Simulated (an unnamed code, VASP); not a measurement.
NaCl in VASP and in the unnamed code

```
Na Cl
1.0
     0.00000    2.78497    2.78497
     2.78497    0.00000    2.78497
     2.78497    2.78497    0.00000
Na Cl
1 1
Direct
  0.00000 0.00000 0.00000
  0.50000 0.50000 0.50000
```

Alike in both runs: task relaxation of the atoms; functional r2SCAN; k mesh 10 × 10 × 10; occupations fermi-dirac, width 0.02 eV; no spin polarisation.

|  | VASP | unnamed code |
| --- | --- | --- |
| version | VASP 6.6.1 | unnamed code |
| potentials or method | VASP PAW PBE potentials, release 64 (Na_pv, Cl) | PAW plane waves |
| plane-wave cutoff (eV) | 520 | 500 |
| valence electrons in the cell | 14 | 16 |

|  | VASP | unnamed code | unnamed code less VASP |
| --- | --- | --- | --- |
| gap on the k mesh at the Fermi level, each at its own relaxed structure (eV) | 6.08 | 6.06 | -0.023 |

VASP's potentials were made for PBE, not for r2SCAN. VASP's potentials hold 14 valence electrons a cell and the unnamed code's 16, so a difference there can come from the potentials and not from the codes. The unnamed code's warnings: stress scf threshold loose.

Noted on VASP's run: the relaxation stopped at its first step, so nothing moved.

How long it took:

|  | VASP | unnamed code |
| --- | --- | --- |
| wall time | not given | 4.5 s |
| run on | 1 core | 2 threads |
| processor | Intel Xeon 8481C | Arm Neoverse V2 |
| launch command | `mpirun -np 1 vasp_std > vasp.out` | `dft run input.yaml --threads 2 --pin off --max-ram 5632MiB --backend cpu --events-out ev --progress --plain --runs-dir out` |

Each time is that of a single run on a host shared with other jobs, which can slow it. The unnamed code's time covers its whole relaxation. The unnamed code was a development build. These times show the scale of the cost.
